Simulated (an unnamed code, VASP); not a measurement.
## MoS2 in VASP and in the unnamed code

File INCAR:

```
SYSTEM = MoS2
PREC     = Accurate       ! precision mode
ENCUT    = 520            ! plane-wave cutoff, eV
EDIFF    = 1E-7           ! SCF threshold, eV
ISMEAR   = 0              ! smearing method
SIGMA    = 0.05           ! smearing width, eV
LREAL    = .FALSE.        ! projectors in reciprocal space
LASPH    = .TRUE.         ! aspherical terms in the spheres
NELM     = 80             ! most SCF steps
ALGO     = Normal         ! electronic algorithm
ISIF     = 2              ! what is computed and relaxed
LWAVE    = .FALSE.        ! write WAVECAR
LCHARG   = .FALSE.        ! write CHGCAR
GGA      = PE             ! functional
IVDW     = 12             ! dispersion correction
NBANDS   = 35             ! bands
```

The input KPOINTS:

```
regular mesh
0
G
  12 12 4
  0 0 0
```

File POSCAR:

```
MoS2
1.0
    3.1808000000      0.0000000000      0.0000000000
   -1.5904000000      2.7546536043      0.0000000000
    0.0000000000      0.0000000000     11.2249000000
Mo S
2 4
Direct
    0.6666666667      0.3333333333      0.2501439769
    0.3333333333      0.6666666667      0.7498560231
    0.3333333333      0.6666666667      0.3795985159
    0.6666666667      0.3333333333      0.8793132861
    0.3333333333      0.6666666667      0.1206867139
    0.6666666667      0.3333333333      0.6204014841
```

Input for the unnamed code:

```yaml
crystal:
  lattice:
    - [3.1808, 0.0, 0.0]
    - [-1.5904, 2.7546536043, 0.0]
    - [0.0, 0.0, 11.2249]
  atoms:
    - { symbol: Mo, position: [0.6666666667, 0.3333333333, 0.2501439769] }
    - { symbol: Mo, position: [0.3333333333, 0.6666666667, 0.7498560231] }
    - { symbol: S, position: [0.3333333333, 0.6666666667, 0.3795985159] }
    - { symbol: S, position: [0.6666666667, 0.3333333333, 0.8793132861] }
    - { symbol: S, position: [0.3333333333, 0.6666666667, 0.1206867139] }
    - { symbol: S, position: [0.6666666667, 0.3333333333, 0.6204014841] }
basis:
  ecutwfc: 420
kpoints:
  mp_grid: { grid: [12, 12, 4] }
hamiltonian:
  xc: pbe
  pseudopotentials: { kind: paw, paw: { folder: soft_1 } }
  dispersion: d3bj
scf:
  occupations: { method: gaussian, width: 0.05 }
output:
  forces: true
  stress: true
  eigenvalues: true
  write_density: true
  write_potential: true
  elf: true
  volumetric_format: npy
```

Alike in both runs: task single point; functional PBE; dispersion D3(BJ); k mesh 12 × 12 × 4; occupations gaussian, width 0.05 eV; no spin polarisation.

```csv
,VASP,unnamed code
version,VASP 6.6.1,unnamed code
potentials or method,"VASP PAW PBE potentials, release 64 (Mo_sv, S)","scalar-relativistic, plane waves, PAW"
plane-wave cutoff (eV),520,420
valence electrons in the cell,52,52
```

```tsv
	VASP	unnamed code	unnamed code less VASP
gap on the k mesh at the Fermi level (eV)	none	none	-
pressure (GPa)	10.8	11.0	+0.20
traceless stress, the component that is largest in VASP (GPa)	11.87	11.89	+0.028
rms of the force components (eV/Å)	0.933	0.944	+0.0113
```

Atom by atom the forces differ by 0.011 eV/Å (rms over components). A gap of «none» marks a metal or a gap that the smearing closes.

Run times:

|  | VASP | unnamed code |
| --- | --- | --- |
| wall time | not given | 4.5 s |
| run on | 1 core | 4 threads |
| processor | Intel Xeon Platinum 8259CL (Skylake/Cascade Lake) | Arm Neoverse V1 |
| launch command | `mpirun -np 1 vasp_std > vasp.out` | `dft run input.yaml --threads 4 --pin off --max-ram 8192MiB --backend cpu --events-out ev --progress --plain --runs-dir out` |

Each run was timed once on a host shared with other jobs, which can slow it. A run may also have computed things that aren't shown. The unnamed code was a development build.
